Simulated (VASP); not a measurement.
A run of VASP 6.6.1:

File INCAR:

```
SYSTEM = In2Te2PtS2
  ALGO = Normal
  DIPOL = 0.5 0.5 0.497
  EDIFF = 1E-6
  ENCUT = 400
  GGA = RE
  GGA_COMPAT = .FALSE.
  IDIPOL = 3
  ISIF = 2
  ISMEAR = 0
  IVDW = 12
  LASPH = .TRUE.
  LCHARG = .FALSE.
  LDIPOL = .TRUE.
  LREAL = .FALSE.
  LWAVE = .FALSE.
  NBANDS = 39
  NELM = 120
  NELMDL = -8
  PREC = Accurate
  SIGMA = 0.04
```

Contents of KPOINTS:

```
k-points
0
G
  12 12 1
  0 0 0
```

File POSCAR:

```
In2Te2PtS2
1.0
    3.9098825650      0.0000000000      0.0000000000
   -1.9549412825      3.3860576271      0.0000000000
    0.0000000000      0.0000000000     26.1800000000
Te Pt S In
2 1 2 2
Direct
    0.3333333333      0.6666666667      0.2910080651
    0.6666666667      0.3333333333      0.4009568102
    0.0000000000      0.0000000000      0.3463850204
    0.0000000000      0.0000000000      0.5107481310
    0.0000000000      0.0000000000      0.7078328254
    0.6666666667      0.3333333333      0.5558205435
    0.6666666667      0.3333333333      0.6628024623
```

Potentials or basis: VASP PAW PBE potentials, release 64 (Te, Pt, S, In_d).

Run with:

```sh
$ cat potpaw_PBE.64/Te/POTCAR potpaw_PBE.64/Pt/POTCAR potpaw_PBE.64/S/POTCAR potpaw_PBE.64/In_d/POTCAR > POTCAR
$ mpirun -np 1 vasp_std > vasp.out
```

Hardware: 1 thread of Intel(R) Xeon(R) Processor (Emerald Rapids) (shared host).

Question: How long does it take, and how much memory?

Answer: It took 7.2 min on 1 thread of Intel(R) Xeon(R) Processor (Emerald Rapids) (shared host), peak memory 0.48 GiB. Counts: scf iterations 28, k points 19.
